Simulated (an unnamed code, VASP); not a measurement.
## FeCo3Ge4: VASP beside the unnamed code

```xyz
8
Lattice="3.4863 2.0128 2.8466 -3.4863 2.0128 2.8466 0.0000 -4.0257 2.8466" Properties=species:S:1:pos:R:3 pbc="T T T"
Fe    0.0000    0.0000    7.3869
Co   -1.7432    0.0805    3.2309
Co    0.8019   -1.5499    3.2309
Co    0.9413    1.4694    3.2309
Ge    1.7432   -0.2657    5.2434
Ge   -0.6415    1.6425    5.2434
Ge   -1.1017   -1.3768    5.2434
Ge    0.0000    0.0000    1.3493
```

Alike in both runs: task relaxation of cell and atoms; functional PBE; k mesh 4 × 4 × 4; occupations gaussian, width 0.1 eV; collinear spin.

|  | VASP | unnamed code |
| --- | --- | --- |
| version | VASP 6.6.1 | unnamed code |
| potentials or method | VASP PAW PBE potentials, release 64 (Fe, Co, Ge_d), cutoff 600 eV | scalar-relativistic, plane waves, PAW |
| valence electrons in the cell | 91 | 123 |

The unnamed code gave:

| Quantity | Value |
| --- | --- |
| gap on the k mesh at the Fermi level, each at its own relaxed structure (eV) | none |
| net moment per atom (μB) | 0.15 |
| size of the moment on the site where the two differ most (μB) | 0.89 |
| relaxed volume (Å³/atom) | 12.54 |
| relaxed length of the cell vector where the two differ most in proportion (Å) | 4.646 |

Task: Which values does VASP return?

Result: gap on the k mesh at the Fermi level, each at its own relaxed structure (eV): none; net moment per atom (μB): 0.15; size of the moment on the site where the two differ most (μB): 0.92; relaxed volume (Å³/atom): 12.55; relaxed length of the cell vector where the two differ most in proportion (Å): 4.647.

Site moments also hang on the region over which each program counts them. A gap of «none» marks a metal or a gap that the smearing closes. VASP's potentials hold 91 valence electrons a cell and the unnamed code's 123, so a difference there can come from the potentials and not from the codes. The unnamed code's warnings: seeded moment not kept.

Noted on VASP's run: the volume moved by over 15 %.

Run times:

|  | VASP | unnamed code |
| --- | --- | --- |
| wall time | not given | 195 s |
| run on | 1 core | 4 threads |
| processor | virtual AMD Turin | AMD EPYC (Zen 3) |
| launch command | `mpirun -np 1 vasp_std > vasp.out` | `dft run input.yaml --threads 4 --pin off --max-ram 8192MiB --backend cpu --events-out ev --progress --plain --runs-dir out` |

Each time is that of a single run on a host shared with other jobs, which can slow it. The unnamed code's time covers its whole relaxation, of 7 steps. The unnamed code was a development build. These times show the scale of the cost.
